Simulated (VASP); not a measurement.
Here is a VASP 6.6.1 calculation.

File INCAR:

```
SYSTEM = Sb
PREC = Accurate
ENCUT = 400
EDIFF = 1E-6
ISMEAR = 0
SIGMA = 0.03
LREAL = .FALSE.
LASPH = .TRUE.
NELM = 120
ALGO = Normal
ISIF = 2
LWAVE = .FALSE.
LCHARG = .TRUE.
LDIPOL = .TRUE.
IDIPOL = 3
DIPOL = 0.5 0.5 0.500
GGA = PS
IVDW = 13
LELF = .TRUE.
LVHAR = .TRUE.
LVACPOTAV = .TRUE.
NBANDS = 12
GGA_COMPAT = .FALSE.
NELMDL = -8
```

File KPOINTS:

```
Automatic mesh
0
G
  12 12 1
  0 0 0
```

File POSCAR:

```
Sb
1.0
    4.0800000000      0.0000000000      0.0000000000
   -2.0400000000      3.5333836474      0.0000000000
    0.0000000000      0.0000000000     15.6500000000
Sb
2
Direct
    0.3333330000      0.6666670000      0.4472843450
    0.6666670000      0.3333330000      0.5527156550
```

Potentials or basis: VASP PAW PBE potentials, release 64 (Sb).

Run with:

```console
$ cat potpaw_PBE.64/Sb/POTCAR > POTCAR
$ mpirun -np 1 vasp_std > vasp.out
```

What does it give for the dispersion energy per atom?

-0.131 eV.

Estimate the largest force.

0.175 eV/Å.

Forces in eV/Å, atoms in the order of the input:
```
Sb   0.000  0.000  0.175
Sb   0.000  0.000 -0.175
```

Caveat: the PAW data sets were made with another functional, which shifts forces and pressure a little.

The PBEsol+D4 single point behind this (2 atoms in its input) needed 51 s of wall time on one MPI rank of Intel Xeon 8481C. The host was shared with other jobs.
